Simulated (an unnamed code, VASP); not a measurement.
## InSb: VASP beside the unnamed code

POSCAR

```
InSb
1.0
    0.0000000000      3.2391000000      3.2957842500
    3.2391000000      0.0000000000      3.2957842500
    3.2391000000      3.2391000000      0.0000000000
In Sb
1 1
Direct
    0.0000000000      0.0000000000      0.0000000000
    0.7500000000      0.7500000000      0.7500000000
```

Contents of INCAR.step1:

```
SYSTEM = InSb
ALGO     = Normal         ! electronic algorithm
EDIFF    = 1E-4           ! SCF threshold, eV
ENCUT    = 520            ! plane-wave cutoff, eV
GGA      = PE             ! functional
ISMEAR   = 0              ! smearing method
LASPH    = .TRUE.         ! aspherical terms in the spheres
LCHARG   = .FALSE.        ! write CHGCAR
LREAL    = .FALSE.        ! projectors in reciprocal space
LWAVE    = .TRUE.         ! write WAVECAR
NBANDS   = 16             ! bands
NELM     = 100            ! most SCF steps
PREC     = Accurate       ! precision mode
SIGMA    = 0.03           ! smearing width, eV
```

The input INCAR.step2:

```
SYSTEM = InSb
ALGO     = Normal         ! electronic algorithm
EDIFF    = 1E-6           ! SCF threshold, eV
ENCUT    = 520            ! plane-wave cutoff, eV
ISIF     = 2              ! what is computed and relaxed
ISMEAR   = 0              ! smearing method
ISTART   = 1            
LASPH    = .TRUE.         ! aspherical terms in the spheres
LCHARG   = .TRUE.         ! write CHGCAR
LELF     = .TRUE.         ! ELF
LMIXTAU  = .TRUE.       
LREAL    = .FALSE.        ! projectors in reciprocal space
LVHAR    = .TRUE.       
LWAVE    = .FALSE.        ! write WAVECAR
METAGGA  = R2SCAN         ! meta-GGA
NBANDS   = 16             ! bands
NELM     = 100            ! most SCF steps
PREC     = Accurate       ! precision mode
SIGMA    = 0.03           ! smearing width, eV
```

The input KPOINTS:

```
k-points
0
G
  10 10 10
  0 0 0
```

Input for the unnamed code:

```yaml
crystal:
  lattice:
    - [0.0, 3.2391, 3.29578425]
    - [3.2391, 0.0, 3.29578425]
    - [3.2391, 3.2391, 0.0]
  atoms:
    - { symbol: In, position: [0.0, 0.0, 0.0] }
    - { symbol: Sb, position: [0.75, 0.75, 0.75] }
basis:
  ecutwfc: 500
kpoints:
  mp_grid: { grid: [10, 10, 10] }
hamiltonian:
  xc: r2scan
scf:
  occupations: { method: gaussian, width: 0.03 }
output:
  forces: true
  stress: true
  eigenvalues: true
```

Change from the starting cell: strain +0.0175 x Voigt [0, 0, 1, 0, 0, 0], atoms carried along.

Alike in both runs: task single point; functional r2SCAN; k mesh 10 × 10 × 10; occupations gaussian, width 0.03 eV; no spin polarisation.

|  | VASP | unnamed code |
| --- | --- | --- |
| version | VASP 6.6.1 | unnamed code |
| potentials or method | VASP PAW PBE potentials, release 64 (In_d, Sb) | scalar-relativistic, plane waves, PAW |
| plane-wave cutoff (eV) | 520 | 500 |
| valence electrons in the cell | 18 | 28 |

|  | VASP | unnamed code | unnamed code less VASP |
| --- | --- | --- | --- |
| gap on the k mesh at the Fermi level (eV) | 0.10 | 0.10 | +0.001 |
| least direct gap on the mesh (eV) | 0.10 | 0.10 | +0.001 |
| pressure (GPa) | 0.8 | 0.8 | +0.01 |
| traceless stress, the component that is largest in VASP (GPa) | -0.36 | -0.36 | 0.000 |

VASP's potentials were made for PBE, not for r2SCAN. With one functional, cell and mesh, what is left measures potentials, basis and numerics. VASP's potentials hold 18 valence electrons a cell and the unnamed code's 28, so a difference there can come from the potentials and not from the codes.

Neither program's run includes spin-orbit coupling.

Run times:

- unnamed code: 30 s of wall time on 1 thread of an Arm Neoverse V1, started by `dft run input.yaml --threads 1 --pin off --max-ram 2560MiB --backend cpu --events-out ev --progress --plain --runs-dir out`.

Each run was timed once on a shared host, so it is rough. A run may also have computed things that aren't shown. The unnamed code was a development build. These times show the scale of the cost.
